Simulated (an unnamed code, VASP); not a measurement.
In2GaN3: VASP beside the unnamed code

Contents of INCAR:

```
SYSTEM = In2GaN3
PREC = Accurate
ENCUT = 520
EDIFF = 1E-7
ISMEAR = -1
SIGMA = 0.02
LREAL = .FALSE.
LASPH = .TRUE.
NELM = 60
ALGO = Normal
ISIF = 2
LWAVE = .FALSE.
LCHARG = .FALSE.
GGA = PE
NBANDS = 36
```

KPOINTS

```
regular mesh
0
G
  8 8 8
  0 0 0
```

The input POSCAR:

```
In2GaN3
1.0
   -1.6842666302      1.6842666302      7.2233954067
    1.6842666302     -1.6842666302      7.2233954067
    1.6842666302      1.6842666302     -7.2233954067
Ga N In
1 3 2
Direct
    0.0000000000      0.0000000000      0.0000000000
    0.4292491012      0.9292491012      0.5000000000
    0.7500000000      0.2500000000      0.5000000000
    0.0707508988      0.5707508988      0.5000000000
    0.3393115165      0.3393115165      0.0000000000
    0.6606884835      0.6606884835      0.0000000000
```

Input for the unnamed code:

```yaml
crystal:
  lattice:
    - [-1.6842666302, 1.6842666302, 7.2233954067]
    - [1.6842666302, -1.6842666302, 7.2233954067]
    - [1.6842666302, 1.6842666302, -7.2233954067]
  atoms:
    - { symbol: Ga, position: [0.0, 0.0, 0.0] }
    - { symbol: "N", position: [0.4292491012, 0.9292491012, 0.5] }
    - { symbol: In, position: [0.3393115165, 0.3393115165, 0.0] }
    - { symbol: "N", position: [0.75, 0.25, 0.5] }
    - { symbol: In, position: [0.6606884835, 0.6606884835, 0.0] }
    - { symbol: "N", position: [0.0707508988, 0.5707508988, 0.5] }
kpoints:
  mp_grid: { grid: [8, 8, 8] }
hamiltonian:
  xc: pbe
scf:
  occupations: { method: fermi_dirac, width: 0.02 }
  n_extra_bands: 5
output:
  forces: true
  stress: true
  eigenvalues: true
```

Alike in both runs: task single point; functional PBE; k mesh 8 × 8 × 8; occupations fermi-dirac, width 0.02 eV; no spin polarisation.

|  | VASP | unnamed code |
| --- | --- | --- |
| version | VASP 6.6.1 | unnamed code |
| potentials or method | VASP PAW PBE potentials, release 64 (Ga_d, N, In_d) | plane waves, PAW |
| plane-wave cutoff (eV) | 520 | 420 |
| valence electrons in the cell | 54 | 54 |

```csv
,VASP,unnamed code,unnamed code less VASP
pressure (GPa),9.9,9.7,-0.19
rms of the force components (eV/Å),0.036,0.033,-0.0038
```

Time and hardware:

|  | VASP | unnamed code |
| --- | --- | --- |
| wall time | not given | 5.9 s |
| run on | 1 core | 2 threads |
| processor | Intel Xeon 6975P-C (Granite Rapids) | Arm Neoverse V2 |
| launch command | `mpirun -np 1 vasp_std > vasp.out` | `dft run input.yaml --threads 2 --pin off --max-ram 3686MiB --backend cpu --events-out ev --progress --plain --runs-dir out` |

Each time is that of a single run on a shared host, so it is rough. A time includes anything else that the run computed. The unnamed code was a development build.
